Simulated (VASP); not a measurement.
Hf, 1 atom in the cell. Symmetry: Im-3m, No. 229, cubic system. Conventional cell: a = 3.586 Å, b = 3.586 Å, c = 3.586 Å, α = 90.00°, β = 90.00°, γ = 90.00°. Within 4.1 Å of Hf (site symmetry m-3m) lie 14 Hf at 3.11 to 3.59 Å. This isn't the form of Hf at room conditions, which is hcp.

- Program: VASP 6.6.1
- Task: electric field gradients
- Functional: PBEsol
- Potentials or basis: VASP PAW PBE potentials, release 64 (Hf_pv)
- Cutoff: 400 eV
- k mesh: 14 × 14 × 14
- Occupations: fermi-dirac, width 0.05 eV
- Spin: no spin polarisation
- Dipole correction: no
- Further INCAR settings: ALGO = Normal; EDIFF = 1e-08; NBANDS = 11

Potentials or basis: VASP PAW PBE potentials, release 64 (Hf_pv).

Command:

```console
$ cat potpaw_PBE.64/Hf_pv/POTCAR > POTCAR
$ mpirun -np 1 vasp_std > vasp.out
```

Hardware: 1 thread of Intel Xeon 8481C, on a shared host.

**Question.** Estimate the wall time of this run.

**Answer.** Run time: 18 s on 1 thread of Intel Xeon 8481C, with other jobs on the host, peak memory 0.13 GiB. Counts: scf iterations 12, k points 104.
